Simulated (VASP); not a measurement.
# Al2O3 (P-3m1) in VASP: further runs

Al2O3 is run at these levels: LDA; tasks: single point.

Program: VASP 6.6.1. These are calculated values, not measurements. Logs are shortened: lines on timing, memory, paths and dates and some standing lists are left out, and cuts for length are marked.

## Step 1: The cell of the first run

The structure is trigonal, space group P-3m1 (No. 164). Conventional cell: a = 3.017 Å, b = 3.017 Å, c = 7.575 Å, α = 90.00°, β = 90.00°, γ = 120.00°. Within 2.2 Å of Al (site symmetry 3m) lie 4 O at 1.68 to 1.84 Å. O (site symmetry 3m) has 3 Al at 1.84 Å within 2.4 Å. Within 2.2 Å of O (site symmetry -3m) lie 2 Al at 1.68 Å.

## Step 2: Single point, LDA

INCAR

```
SYSTEM = Al2O3
ALGO     = Normal         ! electronic algorithm
EDIFF    = 1E-6           ! SCF threshold, eV
ENCUT    = 600            ! plane-wave cutoff, eV
GGA      = CA             ! functional
GGA_COMPAT= .FALSE.      
ISIF     = 2              ! what is computed and relaxed
ISMEAR   = 0              ! smearing method
LASPH    = .TRUE.         ! aspherical terms in the spheres
LCHARG   = .FALSE.        ! write CHGCAR
LREAL    = .FALSE.        ! projectors in reciprocal space
LWAVE    = .FALSE.        ! write WAVECAR
NBANDS   = 20             ! bands
NELM     = 120            ! most SCF steps
PREC     = Accurate       ! precision mode
SIGMA    = 0.01           ! smearing width, eV
```

KPOINTS

```
k-points
0
G
  12 12 4
  0 0 0
```

POSCAR

```
Al2O3
1.0
    3.0174830000      0.0000000000      0.0000000000
   -1.5087415000      2.6132169335      0.0000000000
    0.0000000000      0.0000000000      7.5746360000
Al O
2 3
Direct
    0.0000000000      0.0000000000      0.2779510000
    0.0000000000      0.0000000000      0.7220490000
    0.3333333333      0.6666666667      0.1994540000
    0.6666666667      0.3333333333      0.8005460000
    0.0000000000      0.0000000000      0.5000000000
```

Potentials or basis: VASP PAW LDA potentials, release 64 (Al, O).

The run is started by

```console
cat potpaw_LDA.64/Al/POTCAR potpaw_LDA.64/O/POTCAR > POTCAR
mpirun -np 1 vasp_std > vasp.out
```

OUTCAR:

```text
SYSTEM = Al2O3
   EDIFF = 1E-6
   ENCUT = 600
   GGA = CA
   ISIF = 2
   ISMEAR = 0
   LASPH = .TRUE.
   LREAL = .FALSE.
   NELM = 120
   PREC = Accurate

 ion  position               nearest neighbor table
   1  0.000  0.000  0.278-   5 1.68   3 1.84   3 1.84   3 1.84   2 3.36
   2  0.000  0.000  0.722-   5 1.68   4 1.84   4 1.84   4 1.84   1 3.36
   3  0.333  0.667  0.199-   1 1.84   1 1.84   1 1.84
   4  0.667  0.333  0.801-   2 1.84   2 1.84   2 1.84
   5  0.000  0.000  0.500-   1 1.68   2 1.68

  LATTYP: Found a hexagonal cell.
 ALAT       =     3.0174830000
 C/A-ratio  =     2.5102497678

  Lattice vectors:

 A1 = (   3.0174830000,   0.0000000000,   0.0000000000)
 A2 = (  -1.5087415000,   2.6132169335,   0.0000000000)
 A3 = (   0.0000000000,   0.0000000000,   7.5746360000)

Analysis of symmetry for initial positions (statically):
=====================================================================
 Subroutine PRICEL returns:
 Original cell was already a primitive cell.

 Routine SETGRP: Setting up the symmetry group for a
 hexagonal supercell.

 Subroutine GETGRP returns: Found 12 space group operations
 (whereof 12 operations were pure point group operations)
 out of a pool of 24 trial point group operations.

The static configuration has the point symmetry D_3d.

Analysis of symmetry for dynamics (positions and initial velocities):
=====================================================================
 Subroutine PRICEL returns:
 Original cell was already a primitive cell.

 Routine SETGRP: Setting up the symmetry group for a
 hexagonal supercell.

 Subroutine GETGRP returns: Found 12 space group operations
 (whereof 12 operations were pure point group operations)
 out of a pool of 24 trial point group operations.

The dynamic configuration has the point symmetry D_3d.

 Subroutine INISYM returns: Found 12 space group operations
 (whereof 12 operations are pure point group operations),
 and found     1 'primitive' translations

----------------------------------------------------------------------------------------

                                     Primitive cell

  volume of cell :      59.7286

  direct lattice vectors                    reciprocal lattice vectors
     3.017483000  0.000000000  0.000000000     0.331402033  0.191335053  0.000000000
    -1.508741500  2.613216933  0.000000000     0.000000000  0.382670106  0.000000000
     0.000000000  0.000000000  7.574636000     0.000000000  0.000000000  0.132019545

  length of vectors
     3.017483000  3.017483000  7.574636000     0.382670106  0.382670106  0.132019545

  position of ions in fractional coordinates (direct lattice)
     0.000000000  0.000000000  0.277951000
     0.000000000  0.000000000  0.722049000
     0.333333333  0.666666667  0.199454000
     0.666666667  0.333333333  0.800546000
     0.000000000  0.000000000  0.500000000

  ion indices of the primitive-cell ions
   primitive index   ion index
                 1           1
                 2           2
                 3           3
                 4           4
                 5           5

----------------------------------------------------------------------------------------

 KPOINTS: k-points

Automatic generation of k-mesh.
 Grid dimensions read from file:
 generate k-points for:   12   12    4

 Generating k-lattice:

  Cartesian coordinates                     Fractional coordinates (reciprocal lattice)
     0.027616836  0.015944588  0.000000000     0.083333333  0.000000000  0.000000000
     0.000000000  0.031889175  0.000000000     0.000000000  0.083333333  0.000000000
     0.000000000  0.000000000  0.033004886     0.000000000  0.000000000  0.250000000

  Length of vectors
     0.031889175  0.031889175  0.033004886

  Shift w.r.t. Gamma in fractional coordinates (k-lattice)
     0.000000000  0.000000000  0.000000000

 Subroutine IBZKPT returns following result:
 ===========================================

 Found     69 irreducible k-points:

 Following reciprocal coordinates:
            Coordinates               Weight
  0.000000  0.000000  0.000000      1.000000
  0.083333  0.000000  0.000000      6.000000
  0.166667  0.000000  0.000000      6.000000
  0.250000  0.000000  0.000000      6.000000
  0.333333  0.000000  0.000000      6.000000
  0.416667 -0.000000  0.000000      6.000000
[... 16 lines left out ...]
  0.166667  0.000000  0.250000      6.000000
  0.000000  0.166667  0.250000      6.000000
 [... further k-points ...]
   k-points           NKPTS =     69   k-points in BZ     NKDIM =     69   number of bands    NBANDS=     20
   number of dos      NEDOS =    301   number of ions     NIONS =      5
   total plane-waves  NPLWV =  36864
   dimension x,y,z NGX =    24 NGY =   24 NGZ =   64
   dimension x,y,z NGXF=    48 NGYF=   48 NGZF=  128
   ions per type =               2   3
   NGX,Y,Z   is equivalent  to a cutoff of  13.22, 13.22, 14.05 a.u.
   NGXF,Y,Z  is equivalent  to a cutoff of  26.45, 26.45, 28.09 a.u.
 SYSTEM =  Al2O3
   PREC   = accura    normal or accurate (medium, high low for compatibility)
   ISTART =      0    job   : 0-new  1-cont  2-samecut
   ICHARG =      2    charge: 1-file 2-atom 10-const
   ISPIN  =      1    spin polarized calculation?
   LNONCOLLINEAR =      F non collinear calculations
   LSORBIT =      F    spin-orbit coupling
   LASPH  =      T    aspherical Exc in radial PAW
   ENCUT  =  600.0 eV  44.10 Ry    6.64 a.u.   6.03  6.03 15.13*2*pi/ulx,y,z
   NELM   =    120;   NELMIN=  2; NELMDL= -5     # of ELM steps
   EDIFF  = 0.1E-05   stopping-criterion for ELM
   LREAL  =      F    real-space projection
   EDIFFG = 0.1E-04   stopping-criterion for IOM
   NSW    =      0    number of steps for IOM
   IBRION =     -1    ionic relax: 0-MD 1-quasi-New 2-CG
   NFREE  =      0    steps in history (QN), initial steepest desc. (CG)
   ISIF   =      2    stress and relaxation
   ISYM   =      2    0-nonsym 1-usesym 2-fastsym
   POTIM  = 0.5000    time-step for ionic-motion
   TEBEG  =    0.0;   TEEND  =   0.0 temperature during run
   PSTRESS=    0.0 pullay stress
   NELECT =      24.0000    total number of electrons
   NUPDOWN=      -1.0000    fix difference up-down
   EMIN   =  10.00;   EMAX   =-10.00  energy-range for DOS
   EFERMI =   0.00;   METHOD = LEGACY
   ISMEAR =     0;   SIGMA  =   0.01  broadening in eV -4-tet -1-fermi 0-gaus
   EFERMI_NEDOS =   21; number of points for ismear=-14 and -15
   IALGO  =     38    algorithm
   IMIX   =      4    mixing-type and parameters
     AMIX     =   0.40;   BMIX     =  1.00
     AMIX_MAG =   1.60;   BMIX_MAG =  1.00
  volume/ion in A,a.u.               =      11.95        80.61
  Fermi-wavevector in a.u.,A,eV,Ry     =   1.208049  2.282882 19.856103  1.459382
  Thomas-Fermi vector in A             =   2.343668
   LORBIT       =      0    0 simple, 1 ext, 2 COOP (PROOUT), +10 PAW based schemes
   GGA     = CA    functional components
   LHFCALC =     F    Hartree Fock is set to
   AEXX    =    0.0000 exact exchange contribution
   IVDW    =     0    specifies the selected vdW correction
   LEPSILON=     F    determine dielectric tensor
   LRPA    =     F    only Hartree local field effects (RPA)
 non-spin polarized calculation
 Gauss-broadening in eV      SIGMA  =   0.01
  energy-cutoff  :      600.00
  volume of cell :       59.73
 maximum number of plane-waves:      2025
   NGX = 13   NGY = 13   NGZ = 31

 number of electron      24.0000008 magnetization

 Free energy of the ion-electron system (eV)
  ---------------------------------------------------
  ext. energy  EPLUGINS =         0.00000000
  ---------------------------------------------------
  free energy    TOTEN  =       -39.69507507 eV

  energy without entropy =      -39.69507507  energy(sigma->0) =      -39.69507507

 E-fermi :   3.5909     XC(G=0): -10.2356

 val. band max:        3.4983801105   @ k =   0.0000   0.0000   0.0000
 cond. band min:       5.6880290534   @ k =   0.0000   0.0000   0.0000
 fundamental gap:      2.1896489429
 Fermi energy:         3.5908936409

 k-point     1 :       0.0000    0.0000    0.0000
  band No.  band energies     occupation
      1     -15.8246      2.00000
      2     -15.6178      2.00000
      3     -13.0598      2.00000
      4      -2.3795      2.00000
      5      -1.0184      2.00000
      6      -0.2165      2.00000
[... 12 lines left out ...]
     19      15.2969      0.00000
     20      15.6685      0.00000

 k-point     2 :       0.0833    0.0000    0.0000
  band No.  band energies     occupation
      1     -15.7683      2.00000
      2     -15.5681      2.00000
      3     -13.0301      2.00000
      4      -2.3546      2.00000
      5      -0.9909      2.00000
      6      -0.4931      2.00000
[... 12 lines left out ...]
     19      15.3492      0.00000
     20      15.4578      0.00000

 k-point     3 :       0.1667    0.0000    0.0000
  band No.  band energies     occupation
      1     -15.6092      2.00000
      2     -15.4288      2.00000
      3     -12.9484      2.00000
      4      -2.3641      2.00000
      5      -1.2910      2.00000
      6      -0.9468      2.00000
[... 12 lines left out ...]
     19      15.2750      0.00000
     20      15.8557      0.00000

 k-point     4 :       0.2500    0.0000    0.0000
  band No.  band energies     occupation
      1     -15.3777      2.00000
      2     -15.2300      2.00000
      3     -12.8363      2.00000
      4      -2.6733      2.00000
      5      -2.1116      2.00000
      6      -1.1508      2.00000
[... 429 lines left out ...]
 k-point    23 :       0.1667    0.0000    0.2500
  band No.  band energies     occupation
      1     -15.5852      2.00000
      2     -15.4558      2.00000
      3     -12.9441      2.00000
      4      -2.3981      2.00000
      5      -1.2848      2.00000
      6      -1.1165      2.00000
[... 12 lines left out ...]
     19      15.6483      0.00000
     20      15.8025      0.00000

 k-point    24 :       0.0000    0.1667    0.2500
  band No.  band energies     occupation
      1     -15.5840      2.00000
      2     -15.4573      2.00000
      3     -12.9438      2.00000
      4      -2.4118      2.00000
      5      -1.2893      2.00000
      6      -1.1399      2.00000
[... 12 lines left out ...]
     19      15.8591      0.00000
     20      15.8615      0.00000

 [... further k-points ...]
[... 5 lines left out ...]
  --------------------------------------------------------------------------------------
  -------------------------------------------------------------------------------------
  Total       -2.9985949     -2.9985949     -2.7358812      0.0000000      0.0000000     -0.0000000
  in kB      -80.4352326    -80.4352326    -73.3881187      0.0000000      0.0000000     -0.0000000
  external PRESSURE =     -78.0861946 kB  Pullay stress =       0.0000000 kB

 VOLUME and BASIS-vectors are now :
 -----------------------------------------------------------------------------
  energy-cutoff  :      600.00
  volume of cell :       59.73
      direct lattice vectors                 reciprocal lattice vectors
     3.017483000  0.000000000  0.000000000     0.331402033  0.191335053  0.000000000
    -1.508741500  2.613216933  0.000000000     0.000000000  0.382670106  0.000000000
     0.000000000  0.000000000  7.574636000     0.000000000  0.000000000  0.132019545

 POSITION                                       TOTAL-FORCE (eV/Angst)
 -----------------------------------------------------------------------------------
      0.00000      0.00000      2.10538        -0.000000      0.000000      0.115171
      0.00000      0.00000      5.46926         0.000000      0.000000     -0.115171
     -0.00000      1.74214      1.51079         0.000000      0.000000      0.430823
      1.50874      0.87107      6.06384         0.000000      0.000000     -0.430823
      0.00000      0.00000      3.78732        -0.000000      0.000000      0.000000
 -----------------------------------------------------------------------------------
    total drift:                                0.000000      0.000000     -0.000000

  FREE ENERGIE OF THE ION-ELECTRON SYSTEM (eV)
  ---------------------------------------------------
  free  energy   TOTEN  =       -39.6950750692 eV

  energy  without entropy=      -39.6950750692  energy(sigma->0) =      -39.69507507
```

Run time: 2.1 min. Hardware: 1 thread of Intel Xeon 8481C, shared host; peak memory 0.2 GiB.

What came out:

| Item | Value |
| --- | --- |
| Free energy | -39.6951 eV |
| Pressure | -7.8 GPa |
| Largest force | 0.431 eV/Å |
| Band gap on the k mesh | 2.19 eV |

Forces on the atoms (eV/Å):
```
Al   0.000  0.000  0.115
Al   0.000  0.000 -0.115
O    0.000  0.000  0.431
O    0.000  0.000 -0.431
O    0.000  0.000  0.000
```

Levels at points of the mesh, in eV from the valence-band top:
```tsv
k point	band 8	band 9	band 10	band 11	band 12	band 13	band 14	band 15	band 16	band 17
(0.00, 0.00, 0.00)	-3.70	-3.70	-2.33	0.00	0.00	2.19	4.18	7.17	10.31	10.32
(0.50, 0.00, 0.00)	-4.29	-3.57	-3.09	-1.77	-0.49	4.41	6.03	7.96	8.71	9.43
(0.00, 0.00, 0.50)	-3.69	-3.63	-3.14	0.00	0.00	3.13	3.24	7.93	8.53	11.69
(0.50, 0.00, 0.50)	-4.34	-3.46	-3.32	-1.70	-0.49	4.87	5.41	7.91	8.41	10.14
```

Caveat: the cell stands under tension.

## Step 3: Single point, LDA

INCAR

```
ALGO = Normal
EDIFF = 1E-6
ENCUT = 600
GGA = CA
GGA_COMPAT = False
ISIF = 2
ISMEAR = 0
LASPH = True
LCHARG = True
LELF = True
LREAL = False
LVHAR = True
LWAVE = False
NBANDS = 20
NELM = 120
PREC = Accurate
SIGMA = 0.01
```

KPOINTS

```
k-points
0
Gamma
  12 12 4
```

POSCAR is that of step 2.

Potentials or basis: VASP PAW LDA potentials, release 64 (Al, O).

The run is started by

```console
cat potpaw_LDA.64/Al/POTCAR potpaw_LDA.64/O/POTCAR > POTCAR
mpirun -np 1 vasp_std > vasp.out
```

Run time: 92 s. Hardware: 1 thread of Intel Xeon 8481C, shared host; peak memory 0.2 GiB.

Results (log left out):

```
Free energy            : -39.6951 eV
Pressure               : -7.8 GPa
Largest force          : 0.431 eV/Å
Band gap on the k mesh : 2.19 eV
```

Forces in eV/Å, atoms in the order of the input:
```
Al   0.000  0.000  0.115
Al   0.000  0.000 -0.115
O    0.000  0.000  0.431
O    0.000  0.000 -0.431
O    0.000  0.000  0.000
```

Stress tensor (GPa, compression positive):
```
-8.04  0.00  0.00
 0.00 -8.04  0.00
 0.00  0.00 -7.34
```

Levels at points of the mesh, in eV from the valence-band top:
```csv
k point,band 8,band 9,band 10,band 11,band 12,band 13,band 14,band 15,band 16,band 17
"(0.00, 0.00, 0.00)",-3.70,-3.70,-2.33,0.00,0.00,2.19,4.18,7.17,10.31,10.32
"(0.50, 0.00, 0.00)",-4.29,-3.57,-3.09,-1.77,-0.49,4.41,6.03,7.96,8.71,9.43
"(0.00, 0.00, 0.50)",-3.69,-3.63,-3.14,0.00,0.00,3.13,3.24,7.93,8.53,11.69
"(0.50, 0.00, 0.50)",-4.34,-3.46,-3.32,-1.70,-0.49,4.87,5.41,7.91,8.41,10.14
```

Caveat: the cell stands under tension. A k mesh can miss the band edges.
